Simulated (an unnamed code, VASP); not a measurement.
## SiSbTe2 in VASP and in the unnamed code

```
Si Sb Te
1.0
     4.06115    0.00000    0.00000
    -2.03057    3.51705    0.00000
     0.00000    0.00000    4.75607
Si Sb Te
1 1 2
Cartesian
  0.0000 0.0000 2.3780
  0.0000 0.0000 0.0000
  0.0000 2.3447 4.6992
  2.0306 1.1724 0.0569
```

Alike in both runs: task relaxation of cell and atoms; functional PBE; k mesh 6 × 6 × 4; occupations gaussian, width 0.1 eV; no spin polarisation.

```csv
,VASP,unnamed code
version,VASP 6.6.1,unnamed code
potentials or method,"VASP PAW PBE potentials, release 64 (Si, Sb, Te), cutoff 600 eV","scalar-relativistic, plane waves, PAW"
valence electrons in the cell,21,51
```

|  | VASP | unnamed code | unnamed code less VASP |
| --- | --- | --- | --- |
| gap on the k mesh at the Fermi level, each at its own relaxed structure (eV) | none | none | - |
| relaxed volume (Å³/atom) | 27.37 | 27.25 | -0.123 |
| relaxed cell length with the largest relative difference (Å) | 7.978 | 8.037 | +0.0581 |

A gap of «none» marks a metal or a gap that the smearing closes. VASP's potentials hold 21 valence electrons a cell and the unnamed code's 51, so a difference there can come from the potentials and not from the codes.

Neither program's run includes spin-orbit coupling. Noted on VASP's run: the volume moved by over 15 %.

Time and hardware:

- unnamed code: 180 s of wall time on 1 thread of an Intel Xeon Platinum 8259CL (Skylake/Cascade Lake), started by `dft run input.yaml --threads 1 --pin off --max-ram 2560MiB --backend cpu --events-out ev --progress --plain --runs-dir out`.

Each run was timed once on a host shared with other jobs, which can slow it. The unnamed code's time covers its whole relaxation, of 29 steps. The unnamed code was a development build.
